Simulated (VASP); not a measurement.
**SiSO: single point with r2SCAN**

SiSO, a slab with vacuum:

```
CELL_PARAMETERS angstrom
2.93448 0.00000 0.00000
-1.46724 2.54133 0.00000
0.00000 0.00000 28.74923
ATOMIC_POSITIONS crystal
Si 0.33333 0.66667 0.31846
O 0.66667 0.33333 0.35375
S 0.66667 0.33333 0.26694
```

```
Program             : VASP 6.6.1
Task                : single point
Functional          : r2SCAN
Potentials or basis : VASP PAW PBE potentials, release 64 (Si, O, S)
Cutoff              : 520 eV
k mesh              : 12 × 12 × 1
Occupations         : fermi-dirac, width 0.02 eV
Spin                : no spin polarisation
```

```json
{
 "Largest force": "0.067 eV/Å",
 "Band gap on the k mesh": "0.21 eV, direct"
}
```

Forces in eV/Å, atoms in the order of the input:
```
Si   0.000  0.000 -0.067
O    0.000  0.000  0.027
S    0.000  0.000  0.040
```

Levels at points of the mesh, in eV from the valence-band top:
```csv
k point,band 6,band 7,band 8,band 9,band 10,band 11
"(0.00, 0.00, 0.00)",-3.99,0.00,0.00,0.21,4.50,4.98
"(0.50, 0.00, 0.00)",-6.35,-2.43,-2.32,0.83,1.38,5.28
```

Run time: 2.4 min on 1 thread of Intel(R) Xeon(R) 6975P-C (Granite Rapids), with other jobs on the host, peak memory 0.41 GiB.

Caveat: the PAW data sets were made with another functional, which shifts forces and pressure a little.
